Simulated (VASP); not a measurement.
# Si15SnC15 (a cell with a defect) in VASP: settings compared

The runs below take Si15SnC15 (a cell with a defect) through single point, with LDA, PBE.

Program: VASP 6.6.1. These are calculated values, not measurements. Logs are shortened: lines on timing, memory, paths and dates and some standing lists are left out, and cuts for length are marked.

## Step 1: The cell of the first run

The cell holds a defect, 31 atoms: a = 7.586 Å, b = 7.586 Å, c = 7.586 Å, α = 109.47°, β = 109.47°, γ = 109.47°.

## Step 2: Single point, LDA

File INCAR:

```
PREC = Accurate
ENCUT = 520
EDIFF = 1E-6
ISMEAR = -1
SIGMA = 0.01
LREAL = Auto
LASPH = T
NELM = 120
ALGO = Normal
ISIF = 2
LWAVE = F
LCHARG = T
GGA = CA
LELF = T
LVHAR = T
NELECT = 132.0
NBANDS = 88
GGA_COMPAT = F
```

File KPOINTS:

```
Automatic mesh
0
Gamma
  1 1 1
  0.25 0.25 0.25
```

File POSCAR:

```
Si15SnC15
1.0
   -4.3797050000      4.3797050000     -4.3797050000
    4.3797050000      4.3797050000      4.3797050000
    4.3797050000     -4.3797050000     -4.3797050000
Si Sn C
15 1 15
Direct
   -0.0003455100     -0.0000094000      0.7506669000
   -0.0234143300      0.2514278900      0.5010482800
   -0.0004049700      0.5028502200      0.2507247700
   -0.0002997900      0.7485396500     -0.0006822700
    0.2511004000     -0.0231076400      0.5010551200
    0.2511013800      0.5028873900      0.0021209500
    0.2510888600      0.7508546700      0.7527441200
    0.5025052500     -0.0000674300      0.2507217300
    0.5025504500      0.2514344300      0.0021217600
    0.5256346300      0.5259657200      0.7756146300
    0.5025905900      0.7543257600      0.5022118500
    0.7481859300      0.0000232600     -0.0006931900
    0.7505290000      0.2514311400      0.7527468500
    0.7539925300      0.5029251900      0.5022114300
    0.7516765900      0.7520173500      0.2533331900
    0.2510932200      0.2514345100      0.2890199000
    0.0033461200      0.2514397900      0.7526027700
    0.0049747600      0.5044514600      0.5027897300
   -0.0019156500      0.7523182700      0.2497787900
    0.2511016700      0.0036742300      0.7526074300
   -0.0185928600     -0.0182504500     -0.0149037500
    0.2510857900      0.5211199900      0.2547837600
    0.2511004200      0.7522836300      0.0011240200
    0.5041172300      0.0053156700      0.5027941300
    0.5207692900      0.2514246000      0.2547830800
    0.4988671200      0.4992020500      0.0003915900
    0.4971964100      0.7505442000      0.7488945300
    0.7519650200     -0.0015810800      0.2497712600
    0.7519483500      0.2514362100      0.0011269800
    0.7502173500      0.4975404000      0.7488999300
    0.7502491300      0.7505865100      0.5002768800
```

Potentials or basis: VASP PAW LDA potentials, release 64 (Si, Sn_d, C).

Run with:

```bash
$ cat potpaw_LDA.64/Si/POTCAR potpaw_LDA.64/Sn_d/POTCAR potpaw_LDA.64/C/POTCAR > POTCAR
$ mpirun -np 1 vasp_std > vasp.out
```

OUTCAR:

```text
PREC = Accurate
   ENCUT = 520
   EDIFF = 1E-6
   ISMEAR = -1
   LREAL = Auto
   LASPH = T
   NELM = 120
   ISIF = 2
   GGA = CA
   NELECT = 132.0

 ion  position               nearest neighbor table
   1  1.000  1.000  0.751-  21 1.88  20 1.89  17 1.89  31 1.89  11 3.08  14 3.08  15 3.08   4 3.10
                            12 3.10  13 3.10   7 3.10   2 3.11   5 3.11   9 3.11   6 3.11  16 3.34
   2  0.977  0.251  0.501-  17 1.85  28 1.85  18 1.85   8 2.94  14 2.94  13 2.96  16 3.03  15 3.10
                             7 3.10   1 3.11   6 3.11  12 3.11   3 3.11
   3  1.000  0.503  0.251-  22 1.86  29 1.89  18 1.89  19 1.90   5 2.94   9 3.08  15 3.08  14 3.08
                             4 3.08  13 3.08   6 3.10   7 3.11   2 3.11  12 3.11  11 3.12  16 3.13
   4  1.000  0.749  0.999-  21 1.86  23 1.89  19 1.89  30 1.90  10 2.94   6 3.08   3 3.08  13 3.08
                            14 3.08   7 3.08   1 3.10  15 3.11   5 3.11   8 3.11  12 3.12  16 3.13
   5  0.251  0.977  0.501-  20 1.85  19 1.85  24 1.85   3 2.94  11 2.94   7 2.96  16 3.03  15 3.10
                            13 3.10   1 3.11   9 3.11   4 3.11   8 3.11
   6  0.251  0.503  0.002-  22 1.88  26 1.89  17 1.89  23 1.89   8 3.08   4 3.08   7 3.08  11 3.10
                             3 3.10  13 3.10  15 3.10  10 3.11   2 3.11   1 3.11   9 3.11  16 3.34
   7  0.251  0.751  0.753-  18 1.88  27 1.88  23 1.88  20 1.92   5 2.96  14 3.08  12 3.08   6 3.08
                             4 3.08   8 3.08   2 3.10  10 3.10   1 3.10   9 3.10   3 3.11  11 3.11
   8  0.503  1.000  0.251-  25 1.86  23 1.89  24 1.89  28 1.90   2 2.94   6 3.08  15 3.08  12 3.08
                            11 3.08   7 3.08   9 3.10  13 3.11   5 3.11   4 3.11  14 3.12  16 3.13
   9  0.503  0.251  0.002-  25 1.88  26 1.89  20 1.89  29 1.89   3 3.08  12 3.08  13 3.08  14 3.10
                             8 3.10   7 3.10  15 3.10  10 3.11   5 3.11   1 3.11   6 3.11  16 3.34
  10  0.526  0.526  0.776-  26 1.85  30 1.85  27 1.85  12 2.94   4 2.94  15 2.96  16 3.03  13 3.10
                             7 3.10   9 3.11   6 3.11  14 3.11  11 3.11
  11  0.503  0.754  0.502-  22 1.86  31 1.89  27 1.89  24 1.90   5 2.94   1 3.08  12 3.08  13 3.08
                             8 3.08  15 3.08   6 3.10   7 3.11  10 3.11  14 3.11   3 3.12  16 3.13
  12  0.748  0.000  0.999-  21 1.86  29 1.89  28 1.89  27 1.90  10 2.94   9 3.08   7 3.08  11 3.08
                             8 3.08  13 3.08   1 3.10  15 3.11   2 3.11   3 3.11   4 3.12  16 3.13
  13  0.751  0.251  0.753-  24 1.88  30 1.88  29 1.88  17 1.92   2 2.96  11 3.08   4 3.08   9 3.08
                            12 3.08   3 3.08   5 3.10  10 3.10   1 3.10   6 3.10   8 3.11  14 3.11
  14  0.754  0.503  0.502-  25 1.86  31 1.89  30 1.89  18 1.90   2 2.94   1 3.08   7 3.08   3 3.08
                             4 3.08  15 3.08   9 3.10  13 3.11  10 3.11  11 3.11   8 3.12  16 3.13
  15  0.752  0.752  0.253-  19 1.88  28 1.88  31 1.88  26 1.92  10 2.96   3 3.08   8 3.08   1 3.08
                            11 3.08  14 3.08   2 3.10   5 3.10   6 3.10   9 3.10  12 3.11   4 3.11
  16  0.251  0.251  0.289-  25 2.15  21 2.15  22 2.15   2 3.03   5 3.03  10 3.03  11 3.13   4 3.13
                            14 3.13  12 3.13   3 3.13   8 3.13   6 3.34   1 3.34   9 3.34
  17  0.003  0.251  0.753-   2 1.85   1 1.89   6 1.89  13 1.92
  18  0.005  0.504  0.503-   2 1.85   7 1.88   3 1.89  14 1.90
  19  0.998  0.752  0.250-   5 1.85  15 1.88   4 1.89   3 1.90
  20  0.251  0.004  0.753-   5 1.85   1 1.89   9 1.89   7 1.92
  21  0.981  0.982  0.985-   4 1.86  12 1.86   1 1.88  16 2.15
  22  0.251  0.521  0.255-  11 1.86   3 1.86   6 1.88  16 2.15
  23  0.251  0.752  0.001-   7 1.88   4 1.89   8 1.89   6 1.89
  24  0.504  0.005  0.503-   5 1.85  13 1.88   8 1.89  11 1.90
  25  0.521  0.251  0.255-   8 1.86  14 1.86   9 1.88  16 2.15
  26  0.499  0.499  0.000-  10 1.85   6 1.89   9 1.89  15 1.92
  27  0.497  0.751  0.749-  10 1.85   7 1.88  11 1.89  12 1.90
  28  0.752  0.998  0.250-   2 1.85  15 1.88  12 1.89   8 1.90
  29  0.752  0.251  0.001-  13 1.88  12 1.89   3 1.89   9 1.89
  30  0.750  0.498  0.749-  10 1.85  13 1.88  14 1.89   4 1.90
  31  0.750  0.751  0.500-  15 1.88  11 1.89  14 1.89   1 1.89

  LATTYP: Found a body centered cubic cell.
 ALAT       =     8.7594100000

  Lattice vectors:

 A1 = (  -4.3797050000,   4.3797050000,  -4.3797050000)
 A2 = (   4.3797050000,   4.3797050000,   4.3797050000)
 A3 = (   4.3797050000,  -4.3797050000,  -4.3797050000)

Analysis of symmetry for initial positions (statically):
=====================================================================
 Subroutine PRICEL returns:
 Original cell was already a primitive cell.

 Routine SETGRP: Setting up the symmetry group for a
 body centered cubic supercell.

 Subroutine GETGRP returns: Found  1 space group operations
 (whereof  1 operations were pure point group operations)
 out of a pool of 48 trial point group operations.

[... 93 lines left out ...]
   NGXF,Y,Z  is equivalent  to a cutoff of  24.55, 24.55, 24.55 a.u.
 SYSTEM =  unknown system
   PREC   = accura    normal or accurate (medium, high low for compatibility)
   ISTART =      0    job   : 0-new  1-cont  2-samecut
   ICHARG =      2    charge: 1-file 2-atom 10-const
   ISPIN  =      1    spin polarized calculation?
   LNONCOLLINEAR =      F non collinear calculations
   LSORBIT =      F    spin-orbit coupling
   LASPH  =      T    aspherical Exc in radial PAW
   ENCUT  =  520.0 eV  38.22 Ry    6.18 a.u.  14.10 14.10 14.10*2*pi/ulx,y,z
   NELM   =    120;   NELMIN=  2; NELMDL= -5     # of ELM steps
   EDIFF  = 0.1E-05   stopping-criterion for ELM
   LREAL  =      T    real-space projection
   EDIFFG = 0.1E-04   stopping-criterion for IOM
   NSW    =      0    number of steps for IOM
   IBRION =     -1    ionic relax: 0-MD 1-quasi-New 2-CG
   NFREE  =      0    steps in history (QN), initial steepest desc. (CG)
   ISIF   =      2    stress and relaxation
   ISYM   =      2    0-nonsym 1-usesym 2-fastsym
   POTIM  = 0.5000    time-step for ionic-motion
   TEBEG  =    0.0;   TEEND  =   0.0 temperature during run
   PSTRESS=    0.0 pullay stress
   NELECT =     132.0000    total number of electrons
   NUPDOWN=      -1.0000    fix difference up-down
   EMIN   =  10.00;   EMAX   =-10.00  energy-range for DOS
   EFERMI =   0.00;   METHOD = LEGACY
   ISMEAR =    -1;   SIGMA  =   0.01  broadening in eV -4-tet -1-fermi 0-gaus
   EFERMI_NEDOS =   21; number of points for ismear=-14 and -15
   IALGO  =     38    algorithm
   IMIX   =      4    mixing-type and parameters
     AMIX     =   0.40;   BMIX     =  1.00
     AMIX_MAG =   1.60;   BMIX_MAG =  1.00
  volume/ion in A,a.u.               =      10.84        73.15
  Fermi-wavevector in a.u.,A,eV,Ry     =   1.198951  2.265688 19.558137  1.437483
  Thomas-Fermi vector in A             =   2.334826
   LORBIT       =      0    0 simple, 1 ext, 2 COOP (PROOUT), +10 PAW based schemes
   GGA     = CA    functional components
   LHFCALC =     F    Hartree Fock is set to
   AEXX    =    0.0000 exact exchange contribution
   IVDW    =     0    specifies the selected vdW correction
   LEPSILON=     F    determine dielectric tensor
   LRPA    =     F    only Hartree local field effects (RPA)
 non-spin polarized calculation
  energy-cutoff  :      520.00
  volume of cell :      336.04
 maximum number of plane-waves:      9024
 NGX is ok and might be reduce to    56
   NGX = 29   NGY = 29   NGZ = 29

 number of electron     131.9999995 magnetization

 Free energy of the ion-electron system (eV)
  ---------------------------------------------------
  ext. energy  EPLUGINS =         0.00000000
  ---------------------------------------------------
  free energy    TOTEN  =      -266.89261707 eV

  energy without entropy =     -266.89261707  energy(sigma->0) =     -266.89261707

 E-fermi :   7.9559     XC(G=0): -11.4331

 val. band max:        7.6238238902   @ k =   0.2500   0.2500   0.2500
 cond. band min:      10.1384890973   @ k =   0.2500   0.2500   0.2500
 fundamental gap:      2.5146652071
 Fermi energy:         7.9558569145

 k-point     1 :       0.2500    0.2500    0.2500
  band No.  band energies     occupation
      1     -12.4771      2.00000
      2     -12.4770      2.00000
      3     -12.3710      2.00000
      4     -12.3424      2.00000
      5     -12.3424      2.00000
      6      -6.0647      2.00000
[... 70 lines left out ...]
     77      12.0398      0.00000
     78      12.1985      0.00000
 [bands above 78 left out]

------------------------ aborting loop because EDIFF is reached ----------------------------------------

  FORCE on cell =-STRESS in cart. coord.  units (eV):
  Direction    XX          YY          ZZ          XY          YZ          ZX
  --------------------------------------------------------------------------------------
  -------------------------------------------------------------------------------------
  Total      -29.1403803    -29.1554158    -29.1454475      3.9298183     -3.9368691      3.9315419
  in kB     -138.9348605   -139.0065464   -138.9590196     18.7365006    -18.7701175     18.7447184
  external PRESSURE =    -138.9668088 kB  Pullay stress =       0.0000000 kB

 VOLUME and BASIS-vectors are now :
 -----------------------------------------------------------------------------
  energy-cutoff  :      520.00
  volume of cell :      336.04
      direct lattice vectors                 reciprocal lattice vectors
    -4.379705000  4.379705000 -4.379705000     0.000000000  0.114162940 -0.114162940
     4.379705000  4.379705000  4.379705000     0.114162940  0.114162940  0.000000000
     4.379705000 -4.379705000 -4.379705000     0.114162940  0.000000000 -0.114162940

 POSITION                                       TOTAL-FORCE (eV/Angst)
 -----------------------------------------------------------------------------------
      3.28917      5.47016     -3.28623         0.015720     -0.004704     -0.015622
     -0.98153      3.18389     -5.37042         0.078703     -0.074506      0.123309
     -1.07750      5.48217     -3.27370        -0.001345      0.011078     -0.013967
      3.27671      3.28006     -5.47673         0.011197     -0.003859      0.010175
      5.37323      3.18377      0.98428        -0.120477     -0.074973     -0.076324
      1.11204      3.29296      1.09346        -0.000707     -0.015066     -0.013161
[... 23 lines left out ...]
      2.17331      2.18485     -4.38661         0.035850      0.005656     -0.008042
      2.19254      4.38215     -2.18959         0.008838      0.007312     -0.002910
 -----------------------------------------------------------------------------------
    total drift:                               -0.053397     -0.020650      0.039023

  FREE ENERGIE OF THE ION-ELECTRON SYSTEM (eV)
  ---------------------------------------------------
  free  energy   TOTEN  =      -266.8926170718 eV

  energy  without entropy=     -266.8926170718  energy(sigma->0) =     -266.89261707
```

It took 99 s on 1 thread of Intel Xeon 8481C, shared host; peak memory 0.33 GiB.

What came out:

- Free energy: -266.8926 eV
- Largest force: 0.307 eV/Å

Forces in eV/Å, atoms in the order of the input:
```
Si   0.016 -0.005 -0.016
Si   0.079 -0.075  0.123
Si  -0.001  0.011 -0.014
Si   0.011 -0.004  0.010
Si  -0.120 -0.075 -0.076
Si  -0.001 -0.015 -0.013
Si  -0.014  0.002  0.004
Si   0.014  0.010  0.001
Si   0.014 -0.015  0.000
Si   0.077  0.126 -0.076
Si   0.005 -0.011  0.009
Si  -0.010 -0.002 -0.013
Si  -0.005  0.002  0.014
Si  -0.008 -0.013 -0.004
Si  -0.005  0.013  0.004
Sn  -0.177  0.178  0.178
C   -0.006  0.003  0.035
C    0.002 -0.036  0.004
C   -0.007 -0.007 -0.037
C   -0.036  0.001  0.006
C    0.053  0.030 -0.055
C   -0.027 -0.059 -0.058
C    0.006  0.004 -0.003
C   -0.006 -0.036 -0.008
C    0.056 -0.059  0.026
C   -0.002  0.013  0.005
C    0.002  0.005 -0.038
C    0.039 -0.007  0.009
C    0.007  0.009 -0.006
C    0.036  0.006 -0.008
C    0.009  0.007 -0.003
```

Levels at points of the mesh, in eV from the Fermi level:
| k point | band 63 | band 64 | band 65 | band 66 | band 67 | band 68 | band 69 | band 70 |
| --- | --- | --- | --- | --- | --- | --- | --- | --- |
| (0.25, 0.25, 0.25) | -0.64 | -0.64 | -0.33 | -0.33 | 2.18 | 2.18 | 2.54 | 3.67 |

Caveat: the k points lie up to 1.01 Å⁻¹ apart, too coarse for converged energies, forces and pressures; the cell carries a net charge on a neutralising background, which shifts energy and pressure; the cell is charged against a uniform background, so pressure and absolute levels hang on convention; spin-orbit coupling is left out, which moves the levels of the heavy elements.

## Step 3: Single point, PBE

File INCAR:

```
ALGO = Normal
EDIFF = 1E-6
ENCUT = 520
GGA = PE
GGA_COMPAT = False
ISIF = 2
ISMEAR = -1
LASPH = True
LCHARG = False
LREAL = Auto
LWAVE = False
NBANDS = 88
NELECT = 132.0
NELM = 120
PREC = Accurate
SIGMA = 0.01
```

KPOINTS is that of step 2.

File POSCAR:

```
Si15SnC15
1.0
   -4.3797050000      4.3797050000     -4.3797050000
    4.3797050000      4.3797050000      4.3797050000
    4.3797050000     -4.3797050000     -4.3797050000
Si Sn C
15 1 15
Direct
    0.0018288903      0.0021658993      0.7275633861
    0.0005539186      0.2523900582      0.5037926070
    0.0005687598      0.5037944336      0.2523987346
    0.0018205564      0.7275282239      0.0021587070
    0.2520650363      0.0008927542      0.5037755968
    0.2520517934      0.5037978585      0.0009006314
    0.2495484285      0.7504349037      0.7504439226
    0.5034453234      0.0008940100      0.2524043286
    0.5034605070      0.2523884600      0.0008994898
    0.5007250488      0.5010647977      0.7524486238
    0.5007373784      0.7524612959      0.5010854612
    0.7272102801      0.0021444367      0.0021714933
    0.7500903600      0.2498572392      0.7504244007
    0.7521069341      0.5010544089      0.5010705059
    0.7501044020      0.7504443792      0.2498853233
    0.2139552778      0.2142797289      0.2143208275
   -0.0000059365      0.2533868149      0.7541942893
    0.0025577065      0.5020363244      0.5020406626
   -0.0000208918      0.7541955451      0.2533868149
    0.2530519750      0.0003214828      0.7541827589
    0.2480855446      0.2484291750      0.5182054499
    0.2480934218      0.5181924353      0.2484281476
    0.2530410153      0.7542015958      0.0003241086
    0.5016996579      0.0028930031      0.5020397493
    0.5178563396      0.2484316866      0.2484195853
    0.5016989729      0.5020340411      0.0028987112
    0.5024785916      0.7505982709      0.7505998692
    0.7538597919      0.0003348399      0.2533951488
    0.7538705232      0.2533830475      0.0003305017
    0.7502587503      0.5028129748      0.7506054632
    0.7502653718      0.7505887954      0.5028243911
```

Potentials or basis: VASP PAW PBE potentials, release 64 (Si, Sn_d, C).

Run with:

```bash
$ cat potpaw_PBE.64/Si/POTCAR potpaw_PBE.64/Sn_d/POTCAR potpaw_PBE.64/C/POTCAR > POTCAR
$ mpirun -np 1 vasp_std > vasp.out
```

Run time: 1.9 min. Hardware: 1 thread of Intel Xeon 8481C, shared host; peak memory 0.42 GiB.

Results (log left out):

| Quantity | Value |
| --- | --- |
| Free energy | -242.5399 eV |
| Largest force | 0.031 eV/Å |

Forces in eV/Å, atoms in the order of the input:
```
Si  -0.003  0.005  0.002
Si   0.001  0.004  0.000
Si   0.001 -0.001 -0.003
Si   0.000 -0.003 -0.003
Si   0.003  0.000  0.000
Si  -0.001  0.000 -0.005
Si   0.001 -0.003  0.006
Si   0.003  0.002  0.002
Si   0.003  0.000  0.002
Si   0.009 -0.006 -0.010
Si   0.005  0.008  0.006
Si   0.007  0.000  0.004
Si   0.004 -0.002 -0.001
Si  -0.003  0.011 -0.009
Si   0.002 -0.003  0.004
Sn   0.010  0.024 -0.016
C   -0.006 -0.003 -0.004
C    0.001 -0.006  0.005
C   -0.008  0.006  0.000
C    0.001  0.003  0.003
C   -0.007  0.001  0.004
C   -0.005 -0.005 -0.002
C   -0.001 -0.004 -0.006
C   -0.006 -0.008 -0.001
C   -0.002 -0.008  0.002
C   -0.005  0.002  0.008
C   -0.004  0.000 -0.002
C    0.002  0.001  0.006
C    0.001 -0.008 -0.003
C   -0.003 -0.002  0.007
C    0.000 -0.006  0.003
```

Levels at points of the mesh, in eV from the Fermi level:
```csv
k point,band 63,band 64,band 65,band 66,band 67,band 68,band 69,band 70
"(0.25, 0.25, 0.25)",-0.63,-0.63,-0.31,-0.31,2.23,2.23,2.63,3.75
```

Caveat: the k points lie up to 1.01 Å⁻¹ apart, too coarse for converged energies, forces and pressures; the cell carries a net charge on a neutralising background, which shifts energy and pressure; the cell is charged against a uniform background, so pressure and absolute levels hang on convention; spin-orbit coupling is left out, which moves the levels of the heavy elements.
